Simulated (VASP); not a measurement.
# CaO (R3m) in VASP: a series of runs, part 2 of 2

VASP 6.6.1. Earlier steps stand in the parts before.

### 3 Single point, PBE

INCAR

```
SYSTEM = CaO
PREC     = Accurate       ! precision mode
ENCUT    = 520            ! plane-wave cutoff, eV
EDIFF    = 1E-6           ! SCF threshold, eV
ISMEAR   = 0              ! smearing method
SIGMA    = 0.01           ! smearing width, eV
LREAL    = .FALSE.        ! projectors in reciprocal space
LASPH    = .TRUE.         ! aspherical terms in the spheres
NELM     = 100            ! most SCF steps
ALGO     = Normal         ! electronic algorithm
ISIF     = 2              ! what is computed and relaxed
LWAVE    = .FALSE.        ! write WAVECAR
LCHARG   = .FALSE.        ! write CHGCAR
GGA      = PE             ! functional
NBANDS   = 24             ! bands
```

KPOINTS

```
regular mesh
0
G
  12 12 12
  0 0 0
```

POSCAR

```
CaO
1.0
    1.6748169968      0.9669560439      5.8264443752
   -1.6748169968      0.9669560439      5.8264443752
    0.0000000000     -1.9339120878      5.8264443752
Ca O
2 2
Direct
    0.5844773500      0.5844773500      0.5844773500
    0.4149510140      0.4149510140      0.4149510140
    0.9988754273      0.9988754273      0.9988754273
    0.1683628787      0.1683628787      0.1683628787
```

Potentials or basis: VASP PAW PBE potentials, release 64 (Ca_sv, O).

Run with:

```console
$ cat potpaw_PBE.64/Ca_sv/POTCAR potpaw_PBE.64/O/POTCAR > POTCAR
$ mpirun -np 1 vasp_std > vasp.out
```

OUTCAR:

```text
SYSTEM = CaO
   PREC = Accurate
   ENCUT = 520
   EDIFF = 1E-6
   ISMEAR = 0
   LREAL = .FALSE.
   LASPH = .TRUE.
   NELM = 100
   ISIF = 2
   GGA = PE

 ion  position               nearest neighbor table
   1  0.584  0.584  0.584-   3 2.40   3 2.40   3 2.40   4 2.42   4 2.42   4 2.42   2 2.96
   2  0.415  0.415  0.415-   3 2.41   3 2.41   3 2.41   4 2.46   4 2.46   4 2.46   1 2.96
   3  0.999  0.999  0.999-   1 2.40   1 2.40   1 2.40   2 2.41   2 2.41   2 2.41
   4  0.168  0.168  0.168-   1 2.42   1 2.42   1 2.42   2 2.46   2 2.46   2 2.46

  LATTYP: Found a trigonal (rhomboedric) cell.
 ALAT       =     6.1390121372
 COS(alpha) =     0.8511435248

  Lattice vectors:

 A1 = (   1.6748169968,   0.9669560439,   5.8264443752)
 A2 = (  -1.6748169968,   0.9669560439,   5.8264443752)
 A3 = (   0.0000000000,  -1.9339120878,   5.8264443752)

Analysis of symmetry for initial positions (statically):
=====================================================================
 Subroutine PRICEL returns:
 Original cell was already a primitive cell.

 Routine SETGRP: Setting up the symmetry group for a
 trigonal (rhombohedral) supercell.

 Subroutine GETGRP returns: Found  6 space group operations
 (whereof  6 operations were pure point group operations)
 out of a pool of 12 trial point group operations.

The static configuration has the point symmetry C_3v.

Analysis of symmetry for dynamics (positions and initial velocities):
=====================================================================
 Subroutine PRICEL returns:
 Original cell was already a primitive cell.

 Routine SETGRP: Setting up the symmetry group for a
 trigonal (rhombohedral) supercell.

 Subroutine GETGRP returns: Found  6 space group operations
 (whereof  6 operations were pure point group operations)
 out of a pool of 12 trial point group operations.

The dynamic configuration has the point symmetry C_3v.
[... 120 lines left out ...]
   IALGO  =     38    algorithm
   IMIX   =      4    mixing-type and parameters
     AMIX     =   0.40;   BMIX     =  1.00
     AMIX_MAG =   1.60;   BMIX_MAG =  1.00
  volume/ion in A,a.u.               =      14.15        95.51
  Fermi-wavevector in a.u.,A,eV,Ry     =   1.353573  2.557883 24.928067  1.832161
  Thomas-Fermi vector in A             =   2.480817
   LORBIT       =      0    0 simple, 1 ext, 2 COOP (PROOUT), +10 PAW based schemes
   GGA     = PE    functional components
   LHFCALC =     F    Hartree Fock is set to
   AEXX    =    0.0000 exact exchange contribution
   IVDW    =     0    specifies the selected vdW correction
   LEPSILON=     F    determine dielectric tensor
   LRPA    =     F    only Hartree local field effects (RPA)
 non-spin polarized calculation
 Gauss-broadening in eV      SIGMA  =   0.01
  energy-cutoff  :      520.00
  volume of cell :       56.61
 maximum number of plane-waves:      1549
 NGX is ok and might be reduce to    48

 number of electron      32.0000001 magnetization

 Free energy of the ion-electron system (eV)
  ---------------------------------------------------
  ext. energy  EPLUGINS =         0.00000000
  ---------------------------------------------------
  free energy    TOTEN  =       -25.06387110 eV

  energy without entropy =      -25.06387110  energy(sigma->0) =      -25.06387110

 E-fermi :   2.5626     XC(G=0): -10.3645

 val. band max:        2.4671111710   @ k =   0.0000   0.0000   0.0000
 cond. band min:       6.1563897901   @ k =   0.5000   0.5000  -0.0000
 fundamental gap:      3.6892786191
 Fermi energy:         2.5625786028

 k-point     1 :       0.0000    0.0000    0.0000
  band No.  band energies     occupation
      1     -35.7700      2.00000
      2     -35.3483      2.00000
      3     -17.5059      2.00000
      4     -16.5819      2.00000
      5     -16.5819      2.00000
      6     -16.2698      2.00000
[... 637 lines left out ...]
     23      11.2346      0.00000
     24      11.4730      0.00000

 [... further k-points ...]

------------------------ aborting loop because EDIFF is reached ----------------------------------------

  FORCE on cell =-STRESS in cart. coord.  units (eV):
  Direction    XX          YY          ZZ          XY          YZ          ZX
  --------------------------------------------------------------------------------------
  -------------------------------------------------------------------------------------
  Total        0.1763521      0.1763521      0.2112300      0.0000000      0.0000000      0.0000000
  in kB        4.9907086      4.9907086      5.9777443      0.0000000      0.0000000      0.0000000
  external PRESSURE =       5.3197205 kB  Pullay stress =       0.0000000 kB

 VOLUME and BASIS-vectors are now :
 -----------------------------------------------------------------------------
  energy-cutoff  :      520.00
  volume of cell :       56.61
      direct lattice vectors                 reciprocal lattice vectors
     1.674816997  0.966956044  5.826444375     0.298540080  0.172362195  0.057210421
    -1.674816997  0.966956044  5.826444375    -0.298540080  0.172362195  0.057210421
     0.000000000 -1.933912088  5.826444375     0.000000000 -0.344724391  0.057210421

 POSITION                                       TOTAL-FORCE (eV/Angst)
 -----------------------------------------------------------------------------------
      0.00000      0.00000     10.21627         0.000000      0.000000      0.000137
      0.00000      0.00000      7.25307         0.000000     -0.000000      0.003007
      0.00000      0.00000     17.45968         0.000000     -0.000000      0.003353
      0.00000      0.00000      2.94287         0.000000      0.000000     -0.006496
 -----------------------------------------------------------------------------------
    total drift:                               -0.000000     -0.000000     -0.000225

  FREE ENERGIE OF THE ION-ELECTRON SYSTEM (eV)
  ---------------------------------------------------
  free  energy   TOTEN  =       -25.0638710968 eV

  energy  without entropy=      -25.0638710968  energy(sigma->0) =      -25.06387110
```

stdout:

```text
POSCAR found type information on POSCAR CaO
 POSCAR found :  2 types and       4 ions
 scaLAPACK will be used
 LDA part: xc-table for (Slater+PW92), standard interpolation
 POSCAR, INCAR and KPOINTS ok, starting setup
 FFT: planning ... GRIDC
 FFT: planning ... GRID_SOFT
 FFT: planning ... GRID
 WAVECAR not read
 entering main loop
```

Run time: 10 min. Hardware: 1 thread of AMD EPYC 7R13 (Zen 3), shared host; peak memory 0.44 GiB.

Results:

```
Free energy            : -25.0639 eV
Pressure               : 0.5 GPa
Largest force          : 0.006 eV/Å
Band gap on the k mesh : 3.69 eV (least direct gap 4.00 eV)
```

Forces in eV/Å, atoms in the order of the input:
```
Ca   0.000  0.000  0.000
Ca   0.000  0.000  0.003
O    0.000  0.000  0.003
O    0.000  0.000 -0.006
```

Stress tensor (GPa, compression positive):
```
0.50 0.00 0.00
0.00 0.50 0.00
0.00 0.00 0.60
```

Levels at points of the mesh, in eV from the valence-band top:
```
           k point  band 13  band 14  band 15  band 16  band 17  band 18  band 19  band 20
(0.00, 0.00, 0.00)    -0.94    -0.34    -0.34     0.00     4.00     4.92     6.68     6.68
(0.50, 0.00, 0.00)    -1.23    -1.06    -0.84    -0.64     4.39     5.31     6.99     7.25
(0.50, 0.50, 0.00)    -1.68    -1.28    -0.46    -0.41     3.69     6.03     7.14     7.73
(0.50, 0.50, 0.50)    -1.04    -1.04    -0.19    -0.19     5.06     5.89     6.29     6.29
```
